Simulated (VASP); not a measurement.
# GaN (Cm) in VASP: single point with r2SCAN

Aim: the single point of GaN with r2SCAN.

Everything below comes from runs of VASP 6.6.1. Logs are shortened: lines on timing, memory, paths and dates and some standing lists are left out, and cuts for length are marked.

### Step 1. The cell of the first run

It takes space group Cm (No. 8, monoclinic). The conventional cell has a = 5.508 Å, b = 3.180 Å, c = 10.693 Å, α = 90.00°, β = 104.92°, γ = 90.00°. Ga (site symmetry m) has 5 N at 1.95 to 2.51 Å within 2.6 Å. Within 2.6 Å of Ga (site symmetry m) lie 4 N at 1.94 to 1.95 Å. Within 2.6 Å of Ga (site symmetry m) lie 4 N at 1.94 to 1.95 Å. Within 2.6 Å of Ga (site symmetry m) lie 4 N at 1.94 to 1.95 Å. N (site symmetry m) has 5 Ga at 1.95 to 2.51 Å within 2.6 Å. Within 2.6 Å of N (site symmetry m) lie 4 Ga at 1.94 to 1.95 Å. Within 2.6 Å of N (site symmetry m) lie 4 Ga at 1.94 to 1.95 Å. Within 2.6 Å of N (site symmetry m) lie 4 Ga at 1.94 to 1.95 Å.

### Step 2. Single point, r2SCAN (the part above a cut slid along it)

POSCAR reads:

```
GaN
1.0
   -3.1799996605      0.0000000000      0.0000000000
   -1.5899998302     -2.7539604900      0.0000000000
   -1.5899998302      0.0000000000     10.3320000000
Ga N
4 4
Direct
   -0.1197916667      0.3333333333      0.9062500000
    0.1302083333      0.3333333333      0.4062500000
    0.5885416667      0.6666666667      0.1562500000
    0.3385416667      0.6666666667      0.6562500000
    0.2864583333      0.3333333333      0.0937500000
    0.0364583333      0.3333333333      0.5937500000
    0.4947916667      0.6666666667      0.3437500000
    0.2447916667      0.6666666667      0.8437500000
```

INCAR.step1 reads:

```
SYSTEM = GaN
  PREC = Accurate
  ENCUT = 520
  ISMEAR = 0
  SIGMA = 0.05
  LREAL = .False.
  LASPH = .True.
  NELM = 60
  NBANDS = 46
  ISYM = 0
  GGA = PE
  ALGO = Normal
  EDIFF = 1E-4
  LWAVE = .True.
  LCHARG = .False.
```

INCAR.step2 reads:

```
SYSTEM = GaN
  PREC = Accurate
  ENCUT = 520
  EDIFF = 1E-6
  ISMEAR = 0
  SIGMA = 0.05
  LREAL = .False.
  LASPH = .True.
  NELM = 60
  ALGO = Normal
  ISIF = 2
  LWAVE = .False.
  LCHARG = .False.
  METAGGA = R2SCAN
  LMIXTAU = .True.
  NBANDS = 46
  ISYM = 0
  ISTART = 1
```

KPOINTS reads:

```
Automatic mesh
0
Gamma
  10 10 3
  0 0 0
```

Potentials or basis: VASP PAW PBE potentials, release 64 (Ga_d, N).

Command:

```bash
$ cat potpaw_PBE.64/Ga_d/POTCAR potpaw_PBE.64/N/POTCAR > POTCAR
$ cp INCAR.step1 INCAR
$ mpirun -np 1 vasp_std > vasp.out
$ cp INCAR.step2 INCAR
$ mpirun -np 1 vasp_std > vasp.out
```

OUTCAR:

```text
SYSTEM = GaN
   PREC = Accurate
   ENCUT = 520
   EDIFF = 1E-6
   ISMEAR = 0
   LREAL = .False.
   LASPH = .True.
   NELM = 60
   ISIF = 2
   METAGGA = R2SCAN
   ISYM = 0
   ISTART = 1

 ion  position               nearest neighbor table
   1  0.880  0.333  0.906-   8 1.95   8 1.95   8 1.95   3 2.74
   2  0.130  0.333  0.406-   6 1.94   7 1.95   7 1.95   7 1.95
   3  0.589  0.667  0.156-   7 1.94   5 1.95   5 1.95   5 1.95   1 2.74
   4  0.339  0.667  0.656-   8 1.94   6 1.95   6 1.95   6 1.95
   5  0.286  0.333  0.094-   3 1.95   3 1.95   3 1.95
   6  0.036  0.333  0.594-   2 1.94   4 1.95   4 1.95   4 1.95
   7  0.495  0.667  0.344-   3 1.94   2 1.95   2 1.95   2 1.95
   8  0.245  0.667  0.844-   4 1.94   1 1.95   1 1.95   1 1.95

IMPORTANT INFORMATION: All symmetrisations will be switched off!
NOSYMM: (Re-)initialisation of all symmetry stuff for point group C_1.

----------------------------------------------------------------------------------------

                                     Primitive cell

  volume of cell :      90.4835

  direct lattice vectors                    reciprocal lattice vectors
    -3.179999661  0.000000000  0.000000000    -0.314465442  0.181556708 -0.048393341
    -1.589999830 -2.753960490  0.000000000     0.000000000 -0.363113416  0.000000000
    -1.589999830  0.000000000 10.332000000     0.000000000  0.000000000  0.096786682

  length of vectors
     3.179999661  3.179999660 10.453627287     0.366323993  0.363113416  0.096786682

  position of ions in fractional coordinates (direct lattice)
     0.880208333  0.333333333  0.906250000
     0.130208333  0.333333333  0.406250000
     0.588541667  0.666666667  0.156250000
     0.338541667  0.666666667  0.656250000
     0.286458333  0.333333333  0.093750000
     0.036458333  0.333333333  0.593750000
     0.494791667  0.666666667  0.343750000
     0.244791667  0.666666667  0.843750000

  ion indices of the primitive-cell ions
   primitive index   ion index
                 1           1
                 2           2
                 3           3
                 4           4
                 5           5
                 6           6
                 7           7
                 8           8

----------------------------------------------------------------------------------------

 KPOINTS: Automatic mesh

Automatic generation of k-mesh.
 Grid dimensions read from file:
 generate k-points for:   10   10    3

 Generating k-lattice:

  Cartesian coordinates                     Fractional coordinates (reciprocal lattice)
    -0.031446544  0.018155671 -0.004839334     0.100000000 -0.000000000 -0.000000000
     0.000000000 -0.036311342  0.000000000     0.000000000  0.100000000  0.000000000
     0.000000000  0.000000000  0.032262227     0.000000000  0.000000000  0.333333333

  Length of vectors
     0.036632399  0.036311342  0.032262227

  Shift w.r.t. Gamma in fractional coordinates (k-lattice)
     0.000000000  0.000000000  0.000000000

 -----------------------------------------------------------------------------
|                                                                             |
|           W    W    AA    RRRRR   N    N  II  N    N   GGGG   !!!           |
|           W    W   A  A   R    R  NN   N  II  NN   N  G    G  !!!           |
|           W    W  A    A  R    R  N N  N  II  N N  N  G       !!!           |
|           W WW W  AAAAAA  RRRRR   N  N N  II  N  N N  G  GGG   !            |
|           WW  WW  A    A  R   R   N   NN  II  N   NN  G    G                |
|           W    W  A    A  R    R  N    N  II  N    N   GGGG   !!!           |
|                                                                             |
|     Your reciprocal lattice and k-lattice belong to different lattice       |
|     classes:                                                                |
|                                                                             |
|        The reciprocal lattice is body-centered orthorhombic,                |
|        whereas your k-lattice is base-centered monoclinic.                  |
|                                                                             |
|     Results are often still useful ...                                      |
|                                                                             |
 -----------------------------------------------------------------------------

 WARNING: IBZKPT: internal override: KBLOWUP is changed to .FALSE.
      ... skipping the blow-up phase ...

 Subroutine IBZKPT returns following result:
 ===========================================

 Found    152 irreducible k-points:

 Following reciprocal coordinates:
            Coordinates               Weight
  0.000000  0.000000  0.000000      1.000000
  0.100000 -0.000000  0.000000      2.000000
  0.200000 -0.000000  0.000000      2.000000
  0.300000 -0.000000 -0.000000      2.000000
  0.400000 -0.000000 -0.000000      2.000000
  0.500000 -0.000000 -0.000000      1.000000
[... 16 lines left out ...]
 -0.400000  0.200000  0.000000      2.000000
 -0.300000  0.200000  0.000000      2.000000
 [... further k-points ...]
   k-points           NKPTS =    152   k-points in BZ     NKDIM =    152   number of bands    NBANDS=     46
   number of dos      NEDOS =    301   number of ions     NIONS =      8
   total plane-waves  NPLWV =  46080
   dimension x,y,z NGX =    24 NGY =   24 NGZ =   80
   dimension x,y,z NGXF=    48 NGYF=   48 NGZF=  160
   ions per type =               4   4
   NGX,Y,Z   is equivalent  to a cutoff of  12.55, 12.55, 12.72 a.u.
   NGXF,Y,Z  is equivalent  to a cutoff of  25.09, 25.09, 25.45 a.u.
 SYSTEM =  GaN
   PREC   = accura    normal or accurate (medium, high low for compatibility)
   ISTART =      1    job   : 0-new  1-cont  2-samecut
   ICHARG =      0    charge: 1-file 2-atom 10-const
   ISPIN  =      1    spin polarized calculation?
   LNONCOLLINEAR =      F non collinear calculations
   LSORBIT =      F    spin-orbit coupling
   LASPH  =      T    aspherical Exc in radial PAW
   ENCUT  =  520.0 eV  38.22 Ry    6.18 a.u.   5.91  5.91 19.44*2*pi/ulx,y,z
   NELM   =     60;   NELMIN=  2; NELMDL=  0     # of ELM steps
   EDIFF  = 0.1E-05   stopping-criterion for ELM
   LREAL  =      F    real-space projection
   EDIFFG = 0.1E-04   stopping-criterion for IOM
   NSW    =      0    number of steps for IOM
   IBRION =     -1    ionic relax: 0-MD 1-quasi-New 2-CG
   NFREE  =      0    steps in history (QN), initial steepest desc. (CG)
   ISIF   =      2    stress and relaxation
   ISYM   =      0    0-nonsym 1-usesym 2-fastsym
   POTIM  = 0.5000    time-step for ionic-motion
   TEBEG  =    0.0;   TEEND  =   0.0 temperature during run
   PSTRESS=    0.0 pullay stress
   NELECT =      72.0000    total number of electrons
   NUPDOWN=      -1.0000    fix difference up-down
   EMIN   =  10.00;   EMAX   =-10.00  energy-range for DOS
   EFERMI =   0.00;   METHOD = LEGACY
   ISMEAR =     0;   SIGMA  =   0.05  broadening in eV -4-tet -1-fermi 0-gaus
   EFERMI_NEDOS =   21; number of points for ismear=-14 and -15
   IALGO  =     38    algorithm
   IMIX   =      4    mixing-type and parameters
     AMIX     =   0.40;   BMIX     =  1.00
     AMIX_MAG =   1.60;   BMIX_MAG =  1.00
  volume/ion in A,a.u.               =      11.31        76.33
  Fermi-wavevector in a.u.,A,eV,Ry     =   1.517036  2.866783 31.312431  2.301399
  Thomas-Fermi vector in A             =   2.626346
   LORBIT       =      0    0 simple, 1 ext, 2 COOP (PROOUT), +10 PAW based schemes
   METAGGA = R2SCAN    functional components
   LHFCALC =     F    Hartree Fock is set to
   AEXX    =    0.0000 exact exchange contribution
   IVDW    =     0    specifies the selected vdW correction
   LEPSILON=     F    determine dielectric tensor
   LRPA    =     F    only Hartree local field effects (RPA)
 non-spin polarized calculation
 Gauss-broadening in eV      SIGMA  =   0.05
  energy-cutoff  :      520.00
  volume of cell :       90.48
 maximum number of plane-waves:      2462
   NGX = 11   NGY = 11   NGZ = 39

 number of electron      71.9999997 magnetization

 Free energy of the ion-electron system (eV)
  ---------------------------------------------------
  ext. energy  EPLUGINS =         0.00000000
  ---------------------------------------------------
  free energy    TOTEN  =       -86.21050807 eV

  energy without entropy =      -86.21050807  energy(sigma->0) =      -86.21050807

 E-fermi :   5.7936     XC(G=0): -12.7351

 val. band max:        5.5079456326   @ k =   0.0000   0.0000   0.0000
 cond. band min:       7.0287473465   @ k =   0.0000   0.0000   0.0000
 fundamental gap:      1.5208017139
 Fermi energy:         5.7935821521

 k-point     1 :       0.0000    0.0000    0.0000
  band No.  band energies     occupation
      1     -11.7303      2.00000
      2     -11.1684      2.00000
      3     -10.8966      2.00000
      4     -10.3663      2.00000
      5      -9.2628      2.00000
      6      -9.2376      2.00000
[... 38 lines left out ...]
     45      15.6982      0.00000
     46      15.9453      0.00000

 k-point     2 :       0.1000   -0.0000    0.0000
  band No.  band energies     occupation
      1     -11.6356      2.00000
      2     -11.1080      2.00000
      3     -10.8302      2.00000
      4     -10.3307      2.00000
      5      -9.2593      2.00000
      6      -9.2391      2.00000
[... 38 lines left out ...]
     45      15.3503      0.00000
     46      15.9508      0.00000

 k-point     3 :       0.2000   -0.0000    0.0000
  band No.  band energies     occupation
      1     -11.3960      2.00000
      2     -10.9527      2.00000
      3     -10.6752      2.00000
      4     -10.2410      2.00000
      5      -9.2535      2.00000
      6      -9.2176      2.00000
[... 1018 lines left out ...]
     45      14.7553      0.00000
     46      15.0496      0.00000

 k-point    24 :      -0.3000    0.2000    0.0000
  band No.  band energies     occupation
      1     -10.9421      2.00000
      2     -10.5861      2.00000
      3     -10.3799      2.00000
      4     -10.0262      2.00000
      5      -9.2220      2.00000
      6      -9.1532      2.00000
[... 38 lines left out ...]
     45      14.4686      0.00000
     46      15.2356      0.00000

 [... further k-points ...]

------------------------ aborting loop because EDIFF is reached ----------------------------------------

  FORCE on cell =-STRESS in cart. coord.  units (eV):
  Direction    XX          YY          ZZ          XY          YZ          ZX
  --------------------------------------------------------------------------------------
  -------------------------------------------------------------------------------------
  Total       -3.3844093      1.0950095      3.6404462     -0.0003812      1.2856708      0.0011730
  in kB      -59.9272409     19.3891732     64.4608487     -0.0067495     22.7651847      0.0207705
  external PRESSURE =       7.9742603 kB  Pullay stress =       0.0000000 kB

 VOLUME and BASIS-vectors are now :
 -----------------------------------------------------------------------------
  energy-cutoff  :      520.00
  volume of cell :       90.48
      direct lattice vectors                 reciprocal lattice vectors
    -3.179999661  0.000000000  0.000000000    -0.314465442  0.181556708 -0.048393341
    -1.589999830 -2.753960490  0.000000000     0.000000000 -0.363113416  0.000000000
    -1.589999830  0.000000000 10.332000000     0.000000000  0.000000000  0.096786682

 POSITION                                       TOTAL-FORCE (eV/Angst)
 -----------------------------------------------------------------------------------
     -4.77000     -0.91799      9.36338        -0.003427      0.361028      0.151344
     -1.59000     -0.91799      4.19738        -0.001440     -0.003801     -0.393875
     -3.18000     -1.83597      1.61438        -0.000020     -0.540900      0.410066
     -3.18000     -1.83597      6.78038        -0.001042     -0.085647     -0.444596
     -1.59000     -0.91799      0.96863         0.001483      0.811058     -0.395055
     -1.59000     -0.91799      6.13463         0.001296     -0.032902      0.335981
     -3.18000     -1.83597      3.55163         0.001596      0.071029      0.430881
     -3.18000     -1.83597      8.71762         0.001554     -0.579865     -0.094745
 -----------------------------------------------------------------------------------
    total drift:                               -0.009766      0.000771      0.089360

  FREE ENERGIE OF THE ION-ELECTRON SYSTEM (eV)
  ---------------------------------------------------
  free  energy   TOTEN  =       -86.2105080664 eV

  energy  without entropy=      -86.2105080664  energy(sigma->0) =      -86.21050807
```

It took 14 min on 1 thread of Intel Xeon 6975P-C (Granite Rapids), shared host; peak memory 0.54 GiB.

What came out:

| Property | Result |
| --- | --- |
| Free energy | -86.2105 eV |
| Pressure | 0.8 GPa |
| Largest force | 0.902 eV/Å |
| Band gap on the k mesh | 1.52 eV |

Forces in eV/Å, atoms in the order of the input:
```
Ga  -0.003  0.361  0.151
Ga  -0.001 -0.004 -0.394
Ga   0.000 -0.541  0.410
Ga  -0.001 -0.086 -0.445
N    0.001  0.811 -0.395
N    0.001 -0.033  0.336
N    0.002  0.071  0.431
N    0.002 -0.580 -0.095
```

Stress tensor (GPa, compression positive):
```
-5.99  0.00  0.00
 0.00  1.94  2.28
 0.00  2.28  6.45
```

Levels at points of the mesh, in eV from the valence-band top:
```tsv
k point	band 34	band 35	band 36	band 37	band 38	band 39
(0.00, 0.00, 0.00)	-0.34	-0.24	0.00	1.52	3.99	4.42
(0.50, 0.00, 0.00)	-2.03	-1.49	-0.94	3.18	4.82	5.13
(0.00, 0.50, 0.00)	-1.77	-1.53	-1.50	2.81	4.56	5.24
(0.50, 0.50, 0.00)	-2.06	-1.45	-0.66	2.76	4.39	5.27
```

Caveat: the cell differs from its parent crystal (the part above a cut slid along it); the stress differs along the axes, from -6 to 6 GPa; the PAW data sets were made with another functional, which shifts forces and pressure a little.
